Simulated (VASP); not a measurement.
**KScS2: relaxation of cell and atoms with PBEsol**

Crystal: KScS2.

```
K S Sc
1.0
     3.90762    0.00068   -0.00560
     0.00068    3.96254   -0.01667
    -0.01663   -0.04945   11.69672
K S Sc
2 4 2
Direct
  0.46498 0.96133 0.89334
  0.03181 0.51049 0.12258
  0.49389 0.99481 0.18397
  0.03250 0.51262 0.40175
  0.44124 0.03660 0.58990
  0.04050 0.50478 0.82245
  0.52663 0.03409 0.36049
  0.99090 0.51054 0.62515
```

```yaml
Program: VASP 6.6.1
Task: relaxation of cell and atoms
Functional: PBEsol
Potentials_or_basis: VASP PAW PBE potentials, release 64 (K_sv, S, Sc_sv)
Cutoff: 600 eV
k_mesh: 4 × 4 × 2
Occupations: fermi-dirac, width 0.05 eV
Spin: no spin polarisation
Dipole_correction: no
Further_INCAR_settings: ALGO = Normal; EDIFF = 1e-06; IBRION = 2; EDIFFG = -0.01; NSW = 100; ISIF = 3
```

```yaml
Relaxed_volume: 22.76 Å³/atom
Relaxed_cell: a = 3.944 Å, b = 3.945 Å, c = 11.698 Å, α = 90.02°, β = 90.02°, γ = 90.01°
Space_group_after_relaxing_to_0.1_Å: P2_1 (No. 4)
Energy_gained_by_relaxing: 127.5 meV/atom
Ionic_steps: 47
Pressure_after_relaxing: 0.0 GPa
Largest_force_after_relaxing: 0.008 eV/Å
Band_gap_on_the_k_mesh: 0.37 eV
```

Forces on the atoms (eV/Å):
```
K    0.003 -0.002 -0.006
K    0.006  0.000 -0.005
S   -0.006 -0.006  0.001
S   -0.001  0.005 -0.002
S   -0.003  0.005  0.005
S    0.003  0.001  0.001
Sc  -0.005 -0.004  0.001
Sc   0.003  0.000  0.005
```

Step by step:
| step | energy change (eV) | largest force (eV/Å) | pressure (GPa) | volume (Å³) |
| --- | --- | --- | --- | --- |
| 1 | 0.0000 | 5.2641 | 3.94 | 181.11 |
| 3 | -0.6374 | 1.4834 | -1.01 | 187.56 |
| 5 | -0.8439 | 0.6068 | -0.36 | 185.87 |
| 7 | -0.9394 | 0.3960 | -0.39 | 184.64 |
| 9 | -0.9658 | 0.2849 | 0.29 | 182.35 |
| 11 | -0.9849 | 0.2008 | 0.33 | 181.80 |
| 13 | -0.9958 | 0.1462 | 0.12 | 181.69 |
| 15 | -1.0055 | 0.2143 | 0.01 | 182.59 |
| 17 | -1.0102 | 0.1006 | -0.28 | 183.07 |
| 19 | -1.0142 | 0.0647 | 0.20 | 181.77 |
| 21 | -1.0160 | 0.0764 | -0.01 | 182.31 |
| 23 | -1.0167 | 0.0487 | 0.02 | 182.45 |
| 25 | -1.0174 | 0.0430 | -0.16 | 182.83 |
| 27 | -1.0179 | 0.0386 | -0.03 | 182.46 |
| 29 | -1.0183 | 0.0343 | 0.03 | 182.14 |
| 31 | -1.0187 | 0.0234 | 0.02 | 182.17 |
| 33 | -1.0189 | 0.0265 | -0.04 | 182.34 |
| 35 | -1.0191 | 0.0159 | -0.02 | 182.27 |
| 37 | -1.0192 | 0.0143 | 0.00 | 182.13 |
| 39 | -1.0193 | 0.0145 | 0.02 | 182.06 |
| 41 | -1.0195 | 0.0190 | 0.02 | 182.12 |
| 43 | -1.0196 | 0.0156 | -0.02 | 182.26 |
| 45 | -1.0197 | 0.0131 | -0.02 | 182.20 |
| 47 | -1.0197 | 0.0082 | 0.01 | 182.04 |

Final structure:
```xyz
8
Lattice="3.9444 -0.0005 -0.0017 -0.0004 3.9452 -0.0006 0.0020 -0.0028 11.6982" Properties=species:S:1:pos:R:3 pbc="T T T"
K     1.9794    0.0189   10.3958
K     0.0138    1.9980    1.3068
S     1.9880    0.0243    2.0962
S     0.0131    1.9857    4.6558
S     1.9897    0.0137    7.0369
S     0.0070    1.9897    9.5980
Sc    2.0111    0.0787    4.4020
Sc    3.9267    2.0264    7.2904
```

Levels at points of the mesh, in eV from the valence-band top:
```tsv
k point	band 30	band 31	band 32	band 33	band 34	band 35
(0.00, 0.00, 0.00)	-0.22	-0.03	-0.03	0.37	1.07	1.87
(0.50, 0.00, 0.00)	-1.12	-0.46	-0.46	2.65	2.68	2.78
(0.00, 0.50, 0.00)	-1.12	-0.46	-0.46	2.66	2.68	2.78
(0.50, 0.50, 0.00)	-1.10	-0.91	-0.91	2.15	2.15	2.92
(0.00, 0.00, 0.50)	-0.25	0.00	0.00	0.37	1.06	1.87
(0.50, 0.00, 0.50)	-0.95	-0.47	-0.46	2.61	2.64	2.77
(0.00, 0.50, 0.50)	-0.95	-0.47	-0.46	2.62	2.63	2.79
(0.50, 0.50, 0.50)	-1.20	-0.89	-0.89	2.21	2.21	2.88
```

Run time: 64 min on 1 thread of Intel(R) Xeon(R) Platinum 8488C (Sapphire Rapids), on a shared host, peak memory 0.42 GiB.

Caveat: semilocal functionals underestimate gaps, and a narrow one can read as zero; the PAW data sets were made with another functional, which shifts forces and pressure a little. A k mesh can miss the band edges.
